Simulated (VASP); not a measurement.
# Zn36H3NO36 in VASP: single point with PBE+D3(BJ)

Aim: the single point of Zn36H3NO36 with PBE+D3(BJ).

Program: VASP 6.6.1. These are calculated values, not measurements. Logs are shortened: lines on timing, memory, paths and dates and some standing lists are left out, and cuts for length are marked.

### Step 1. The cell of the first run

The cell holds a slab with vacuum, 76 atoms: a = 9.750 Å, b = 10.414 Å, c = 22.067 Å, α = 90.00°, β = 90.00°, γ = 90.00°.

### Step 2. Single point, PBE+D3(BJ)

File INCAR:

```
SYSTEM = Zn36H3NO36
ALGO     = Normal         ! electronic algorithm
DIPOL    = 0.5 0.5 0.275
EDIFF    = 1E-6           ! SCF threshold, eV
ENCUT    = 520            ! plane-wave cutoff, eV
GGA      = PE             ! functional
GGA_COMPAT= .False.      
IDIPOL   = 3            
ISIF     = 2              ! what is computed and relaxed
ISMEAR   = 0              ! smearing method
IVDW     = 12             ! dispersion correction
LASPH    = .True.         ! aspherical terms in the spheres
LCHARG   = .True.         ! write CHGCAR
LDIPOL   = .True.       
LELF     = .True.         ! ELF
LREAL    = Auto         
LVACPOTAV= .True.       
LVHAR    = .True.       
LWAVE    = .False.        ! write WAVECAR
NBANDS   = 372            ! bands
NELM     = 120            ! most SCF steps
NELMDL   = -8           
PREC     = Accurate       ! precision mode
SIGMA    = 0.03           ! smearing width, eV
```

File KPOINTS:

```
k-points
0
Gamma
  1 1 1
  0 0 0
```

File POSCAR:

```
Zn36H3NO36
1.0
    9.7500000000      0.0000000000      0.0000000000
    0.0000000000     10.4140000000      0.0000000000
    0.0000000000      0.0000000000     22.0673593120
Zn O N H
36 36 1 3
Direct
    0.1666666700      0.0000000000      0.1132895000
    0.0000000000      0.2500000000      0.1558045100
   -0.0002005700      0.0019192200      0.2428951500
    0.1664337800      0.2525896100      0.2822306400
    0.1686963200     -0.0000134000      0.3743600600
    0.0007235800      0.2721774300      0.3980974300
    0.1666666700      0.5000000000      0.1132895000
    0.0000000000      0.7500000000      0.1558045100
   -0.0000751400      0.5036146300      0.2427890100
    0.1697849400      0.7543015200      0.2843409400
    0.1658926200      0.5058975700      0.3723579200
    0.0011671400      0.7722641200      0.3964346200
    0.5000000000      0.0000000000      0.1132895000
    0.3333333300      0.2500000000      0.1558045100
    0.3333230100      0.0021669100      0.2427285800
    0.5002141100      0.2525955200      0.2822261300
    0.4979409100     -0.0000203300      0.3743542700
    0.3333219600      0.2699656500      0.3980676100
    0.5000000000      0.5000000000      0.1132895000
    0.3333333300      0.7500000000      0.1558045100
    0.3333207200      0.5030110900      0.2423843600
    0.4968665200      0.7542916800      0.2843412000
    0.5007687800      0.5058924700      0.3723578600
    0.3333213700      0.7640480000      0.4170756300
    0.8333333300      0.0000000000      0.1132895000
    0.6666666700      0.2500000000      0.1558045100
    0.6668557400      0.0019169500      0.2428986200
    0.8333241200      0.2544437800      0.2822250500
    0.8333325900      0.0035502200      0.3746737500
    0.6659043400      0.2721761700      0.3980936000
    0.8333333300      0.5000000000      0.1132895000
    0.6666666700      0.7500000000      0.1558045100
    0.6667281600      0.5036084100      0.2427871400
    0.8333316300      0.7533101900      0.2815733700
    0.8333055400      0.5033106700      0.3752058100
    0.6654859600      0.7722747300      0.3964456000
    0.1666666700      0.1885000000      0.1132895000
    0.0000000000      0.4385000000      0.1558045100
   -0.0003931800      0.1918820300      0.2428029800
    0.1669546100      0.4428628900      0.2847005800
    0.1667637100      0.1920385100      0.3702119400
    0.0016678800      0.4479474000      0.4138915500
    0.1666666700      0.6885000000      0.1132895000
    0.0000000000      0.9385000000      0.1558045100
    0.0019262200      0.6928682200      0.2431919300
    0.1666239400      0.9444105100      0.2846231700
    0.1697475100      0.6951023600      0.3709395900
    0.0000723000      0.9475780200      0.4134914100
    0.5000000000      0.1885000000      0.1132895000
    0.3333333300      0.4385000000      0.1558045100
    0.3333215800      0.1920571800      0.2427495900
    0.4996943500      0.4428640000      0.2847016000
    0.4998734200      0.1920283600      0.3702072500
    0.3333226700      0.4463715400      0.4138045500
    0.5000000000      0.6885000000      0.1132895000
    0.3333333300      0.9385000000      0.1558045100
    0.3333209400      0.6917902300      0.2424753200
    0.5000247100      0.9444081700      0.2846214900
    0.4969066200      0.6950971500      0.3709412300
    0.3333331800      0.9454833700      0.4136327600
    0.8333333300      0.1885000000      0.1132895000
    0.6666666700      0.4385000000      0.1558045100
    0.6670412200      0.1918799700      0.2428015300
    0.8333300600      0.4443567800      0.2852343000
    0.8333161400      0.1940655200      0.3703257200
    0.6649737700      0.4479123200      0.4138989900
    0.8333333300      0.6885000000      0.1132895000
    0.6666666700      0.9385000000      0.1558045100
    0.6647338000      0.6928658000      0.2431921300
    0.8333280000      0.9434883900      0.2850607400
    0.8333173300      0.6930265000      0.3697958300
    0.6665658300      0.9476096400      0.4134891600
    0.3333587300      0.6493451900      0.4928629100
    0.3333462600      0.5568930700      0.4735475400
    0.2489101400      0.6587327600      0.5198315800
    0.4178051500      0.6587227700      0.5198207000
```

Potentials or basis: VASP PAW PBE potentials, release 64 (Zn, O, N, H).

Launch:

```bash
$ cat potpaw_PBE.64/Zn/POTCAR potpaw_PBE.64/O/POTCAR potpaw_PBE.64/N/POTCAR potpaw_PBE.64/H/POTCAR > POTCAR
$ mpirun -np 1 vasp_gam > vasp.out
```

OUTCAR:

```text
SYSTEM = Zn36H3NO36
   EDIFF = 1E-6
   ENCUT = 520
   GGA = PE
   ISIF = 2
   ISMEAR = 0
   IVDW = 12
   LASPH = .True.
   LREAL = Auto
   NELM = 120
   NELMDL = -8
   PREC = Accurate
 IVDW          = 12

 ion  position               nearest neighbor table
   1  0.167  0.000  0.113-  37 1.96  56 1.98  44 1.98
   2  0.000  0.250  0.156-  38 1.96  37 1.98  61 1.98  39 2.01
   3  1.000  0.002  0.243-  46 1.96  70 1.97  39 1.98  44 2.03
   4  0.166  0.253  0.282-  39 1.95  51 1.95  40 1.98  41 2.04   6 3.03  18 3.04
   5  0.169  1.000  0.374-  60 1.91  48 1.94  41 2.00  46 2.06  12 2.92
   6  0.001  0.272  0.398-  42 1.86  41 1.92  65 1.92  35 2.95  11 2.97   4 3.03  28 3.04
   7  0.167  0.500  0.113-  43 1.96  50 1.98  38 1.98
   8  0.000  0.750  0.156-  44 1.96  43 1.98  67 1.98  45 2.02
   9  1.000  0.504  0.243-  45 1.97  64 1.97  40 1.98  38 2.04
  10  0.170  0.754  0.284-  57 1.95  45 1.98  46 1.98  47 2.01  12 2.98
  11  0.166  0.506  0.372-  42 1.94  47 1.97  54 1.97  40 2.04   6 2.97  18 3.00
  12  0.001  0.772  0.396-  48 1.86  47 1.91  71 1.92   5 2.92  29 2.95  10 2.98  34 3.02
  13  0.500  0.000  0.113-  49 1.96  56 1.98  68 1.98
  14  0.333  0.250  0.156-  50 1.96  37 1.98  49 1.98  51 2.01
  15  0.333  0.002  0.243-  46 1.96  58 1.96  51 1.98  56 2.03
  16  0.500  0.253  0.282-  63 1.95  51 1.95  52 1.98  53 2.04  30 3.03  18 3.04
  17  0.498  1.000  0.374-  60 1.91  72 1.94  53 2.00  58 2.06  36 2.92
[... 45 lines left out ...]
  63  0.667  0.192  0.243-  16 1.95  28 1.95  27 1.98  26 2.01
  64  0.833  0.444  0.285-   9 1.97  33 1.97  28 1.98  35 2.08
  65  0.833  0.194  0.370-   6 1.92  30 1.92  29 1.99  28 2.04
  66  0.665  0.448  0.414-  30 1.86  35 1.94  23 1.94
  67  0.833  0.688  0.113-  31 1.96  32 1.98   8 1.98
  68  0.667  0.938  0.156-  32 1.96  25 1.98  13 1.98  27 2.03
  69  0.665  0.693  0.243-  34 1.95  33 1.97  22 1.98  32 2.02
  70  0.833  0.943  0.285-  27 1.97   3 1.97  34 1.98  29 2.07
  71  0.833  0.693  0.370-  36 1.92  12 1.92  35 1.98  34 2.05
  72  0.667  0.948  0.413-  36 1.86  29 1.93  17 1.94
  73  0.333  0.649  0.493-  76 1.02  75 1.02  74 1.05  24 2.06
  74  0.333  0.557  0.474-  73 1.05
  75  0.249  0.659  0.520-  73 1.02
  76  0.418  0.659  0.520-  73 1.02

  LATTYP: Found a simple orthorhombic cell.
 ALAT       =     9.7500000000
 B/A-ratio  =     1.0681025641
 C/A-ratio  =     2.2633189038

  Lattice vectors:

 A1 = (   9.7500000000,   0.0000000000,   0.0000000000)
 A2 = (   0.0000000000,  10.4140000000,   0.0000000000)
 A3 = (   0.0000000000,   0.0000000000,  22.0673593120)

Analysis of symmetry for initial positions (statically):
=====================================================================
 Subroutine PRICEL returns:
 Original cell was already a primitive cell.

 Routine SETGRP: Setting up the symmetry group for a
 simple orthorhombic supercell.

 Subroutine GETGRP returns: Found  1 space group operations
 (whereof  1 operations were pure point group operations)
 out of a pool of  8 trial point group operations.

The static configuration has the point symmetry C_1 .

Analysis of symmetry for dynamics (positions and initial velocities):
=====================================================================
 Subroutine PRICEL returns:
 Original cell was already a primitive cell.

 Routine SETGRP: Setting up the symmetry group for a
 simple orthorhombic supercell.

 Subroutine GETGRP returns: Found  1 space group operations
 (whereof  1 operations were pure point group operations)
 out of a pool of  8 trial point group operations.

The dynamic configuration has the point symmetry C_1 .

 Subroutine INISYM returns: Found  1 space group operations
 (whereof  1 operations are pure point group operations),
 and found     1 'primitive' translations

[... 206 lines left out ...]
   NGX,Y,Z   is equivalent  to a cutoff of  13.64, 12.77, 12.66 a.u.
   NGXF,Y,Z  is equivalent  to a cutoff of  27.28, 25.54, 25.31 a.u.
 SYSTEM =  Zn36H3NO36
   PREC   = accura    normal or accurate (medium, high low for compatibility)
   ISTART =      0    job   : 0-new  1-cont  2-samecut
   ICHARG =      2    charge: 1-file 2-atom 10-const
   ISPIN  =      1    spin polarized calculation?
   LNONCOLLINEAR =      F non collinear calculations
   LSORBIT =      F    spin-orbit coupling
   LASPH  =      T    aspherical Exc in radial PAW
   ENCUT  =  520.0 eV  38.22 Ry    6.18 a.u.  18.13 19.36 41.03*2*pi/ulx,y,z
   NELM   =    120;   NELMIN=  2; NELMDL= -8     # of ELM steps
   EDIFF  = 0.1E-05   stopping-criterion for ELM
   LREAL  =      T    real-space projection
   EDIFFG = 0.1E-04   stopping-criterion for IOM
   NSW    =      0    number of steps for IOM
   IBRION =     -1    ionic relax: 0-MD 1-quasi-New 2-CG
   NFREE  =      0    steps in history (QN), initial steepest desc. (CG)
   ISIF   =      2    stress and relaxation
   ISYM   =      2    0-nonsym 1-usesym 2-fastsym
   POTIM  = 0.5000    time-step for ionic-motion
   TEBEG  =    0.0;   TEEND  =   0.0 temperature during run
   PSTRESS=    0.0 pullay stress
   NELECT =     656.0000    total number of electrons
   NUPDOWN=      -1.0000    fix difference up-down
   EMIN   =  10.00;   EMAX   =-10.00  energy-range for DOS
   EFERMI =   0.00;   METHOD = LEGACY
   ISMEAR =     0;   SIGMA  =   0.03  broadening in eV -4-tet -1-fermi 0-gaus
   EFERMI_NEDOS =   21; number of points for ismear=-14 and -15
   IALGO  =     38    algorithm
   IMIX   =      4    mixing-type and parameters
     AMIX     =   0.40;   BMIX     =  1.00
     AMIX_MAG =   1.60;   BMIX_MAG =  1.00
  volume/ion in A,a.u.               =      29.48       198.96
  Fermi-wavevector in a.u.,A,eV,Ry     =   1.087056  2.054238 16.077879  1.181691
  Thomas-Fermi vector in A             =   2.223207
   LORBIT       =      0    0 simple, 1 ext, 2 COOP (PROOUT), +10 PAW based schemes
   GGA     = PE    functional components
   LHFCALC =     F    Hartree Fock is set to
   AEXX    =    0.0000 exact exchange contribution
   IVDW    =    12    specifies the selected vdW correction
   LEPSILON=     F    determine dielectric tensor
   LRPA    =     F    only Hartree local field effects (RPA)
 non-spin polarized calculation
 Gauss-broadening in eV      SIGMA  =   0.03
  energy-cutoff  :      520.00
  volume of cell :     2240.64
 maximum number of plane-waves:     30177
 NGX is ok and might be reduce to    80
   NGX = 37   NGY = 39   NGZ = 83

 dipolmoment           0.000000      0.000000      0.092257 electrons x Angstroem

 number of electron     656.0000031 magnetization

 dipolmoment           0.000000      0.000000     -0.186511 electrons x Angstroem

 Free energy of the ion-electron system (eV)
  ---------------------------------------------------
  ext. energy  EPLUGINS =         0.00000000
  ---------------------------------------------------
  free energy    TOTEN  =      -328.00557877 eV

  energy without entropy =     -328.00557877  energy(sigma->0) =     -328.00557877

 E-fermi :  -2.2384     XC(G=0):  -4.8855

 val. band max:       -2.4459089479   @ k =   0.0000   0.0000   0.0000
 cond. band min:      -1.7498866894   @ k =   0.0000   0.0000   0.0000
 fundamental gap:      0.6960222585
 Fermi energy:        -2.2384044865

 k-point     1 :       0.0000    0.0000    0.0000
  band No.  band energies     occupation
      1     -20.7816      2.00000
      2     -20.6101      2.00000
      3     -20.5561      2.00000
      4     -20.5059      2.00000
      5     -20.5031      2.00000
      6     -20.4942      2.00000
[... 332 lines left out ...]
    339       1.2679      0.00000
    340       1.3672      0.00000
 [bands above 340 left out]

------------------------ aborting loop because EDIFF is reached ----------------------------------------

 Edisp (eV)  -12.50421

 E8    (eV) :    -4.8582

  FORCE on cell =-STRESS in cart. coord.  units (eV):
  Direction    XX          YY          ZZ          XY          YZ          ZX
  --------------------------------------------------------------------------------------
  -------------------------------------------------------------------------------------
  Total      16.88807     7.58702    -4.18370    -0.00010    -3.43932     0.00237
  in kB      12.07586     5.42512    -2.99157    -0.00007    -2.45929     0.00169
  external pressure =        4.84 kB  Pullay stress =        0.00 kB

 VOLUME and BASIS-vectors are now :
 -----------------------------------------------------------------------------
  energy-cutoff  :      520.00
  volume of cell :     2240.64
      direct lattice vectors                 reciprocal lattice vectors
     9.750000000  0.000000000  0.000000000     0.102564103  0.000000000  0.000000000
     0.000000000 10.414000000  0.000000000     0.000000000  0.096024582  0.000000000
     0.000000000  0.000000000 22.067359312     0.000000000  0.000000000  0.045315798

 POSITION                                       TOTAL-FORCE (eV/Angst)
 -----------------------------------------------------------------------------------
      1.62500      0.00000      2.50000         0.001157      1.117714      1.090151
      0.00000      2.60350      3.43819        -0.002244     -0.809562     -0.664660
      9.74804      0.01999      5.36005        -0.001557     -0.003090     -0.031031
      1.62273      2.63047      6.22808        -0.001069      0.000509      0.009390
      1.64479     10.41386      8.26114        -0.005073      0.006212     -0.038147
      0.00705      2.83446      8.78496         0.002552     -0.044047      0.027068
[... 68 lines left out ...]
      2.42687      6.86004     11.47131         0.004186      0.006382     -0.016957
      4.07360      6.85994     11.47107         0.001462      0.007226     -0.013219
 -----------------------------------------------------------------------------------
    total drift:                               -0.001978      0.021247      0.033270

  FREE ENERGIE OF THE ION-ELECTRON SYSTEM (eV)
  ---------------------------------------------------
  free  energy   TOTEN  =      -340.5097883936 eV

  energy  without entropy=     -340.5097883936  energy(sigma->0) =     -340.50978839

 vacuum level on the upper side and lower side of the slab         2.279         2.612
```

Run time: 1.7 h. Hardware: 1 thread of AMD EPYC, shared host; peak memory 1.8 GiB.

What came out:

| Property | Result |
| --- | --- |
| Free energy | -340.5098 eV |
| Largest force | 1.576 eV/Å |
| Band gap on the k mesh | 0.70 eV |
| Dispersion energy per atom | -0.165 eV |

Forces in eV/Å, atoms in the order of the input:
```
Zn   0.001  1.118  1.090
Zn  -0.002 -0.810 -0.665
Zn  -0.002 -0.003 -0.031
Zn  -0.001  0.001  0.009
Zn  -0.005  0.006 -0.038
Zn   0.003 -0.044  0.027
Zn  -0.003  1.154  1.074
Zn   0.040 -0.803 -0.602
Zn   0.002 -0.009 -0.029
Zn  -0.003 -0.002  0.001
Zn   0.013 -0.005 -0.028
Zn  -0.005 -0.043  0.024
Zn  -0.001  1.117  1.090
Zn   0.000 -0.809 -0.674
Zn   0.001 -0.002 -0.030
Zn   0.000 -0.001  0.011
Zn   0.007  0.006 -0.038
Zn   0.001 -0.039  0.029
Zn   0.002  1.154  1.074
Zn   0.000 -0.795 -0.641
Zn   0.002 -0.007 -0.027
Zn   0.004 -0.002  0.001
Zn  -0.013 -0.005 -0.029
Zn   0.001 -0.051  0.013
Zn   0.000  1.124  1.087
Zn   0.003 -0.810 -0.664
Zn   0.000 -0.001 -0.032
Zn   0.000 -0.003  0.012
Zn  -0.001  0.006 -0.038
Zn  -0.002 -0.049  0.025
Zn   0.000  1.132  1.081
Zn  -0.040 -0.803 -0.601
Zn  -0.003 -0.009 -0.030
Zn   0.001  0.001  0.012
Zn   0.001  0.001 -0.035
Zn   0.005 -0.041  0.024
O   -0.001 -0.507  0.083
O   -0.003  0.200 -0.567
O    0.000 -0.001 -0.006
O    0.000  0.006  0.031
O   -0.004 -0.038 -0.006
O    0.006  0.065  0.098
O   -0.009 -0.539  0.056
O   -0.011  0.198 -0.619
O    0.011  0.004 -0.003
O    0.001  0.011  0.037
O    0.044 -0.010  0.013
O    0.000  0.068  0.094
O    0.001 -0.507  0.083
O    0.001  0.174 -0.626
O   -0.003  0.000 -0.009
O    0.003  0.009  0.035
O    0.006 -0.035 -0.012
O   -0.002  0.079  0.092
O    0.010 -0.540  0.056
O    0.001  0.202 -0.640
O   -0.004  0.002 -0.013
O    0.000  0.009  0.040
O   -0.049 -0.008  0.012
O   -0.005  0.042  0.080
O   -0.001 -0.507  0.079
O    0.003  0.201 -0.571
O    0.004 -0.001 -0.010
O   -0.001  0.013  0.040
O   -0.002 -0.031 -0.008
O   -0.002  0.069  0.097
O   -0.001 -0.529  0.095
O    0.011  0.199 -0.622
O   -0.008  0.004 -0.004
O   -0.001  0.010  0.042
O    0.000 -0.027 -0.006
O    0.003  0.061  0.096
N   -0.006 -0.037  0.057
H    0.000 -0.001 -0.020
H    0.004  0.006 -0.017
H    0.001  0.007 -0.013
```

Levels at points of the mesh, in eV from the valence-band top:
| k point | band 324 | band 325 | band 326 | band 327 | band 328 | band 329 | band 330 | band 331 | band 332 | band 333 |
| --- | --- | --- | --- | --- | --- | --- | --- | --- | --- | --- |
| (0.00, 0.00, 0.00) | -0.45 | -0.37 | -0.23 | -0.17 | 0.00 | 0.70 | 1.78 | 2.26 | 2.69 | 2.69 |

Caveat: the k points lie up to 0.64 Å⁻¹ apart; semilocal functionals underestimate gaps, and a narrow one can read as zero.
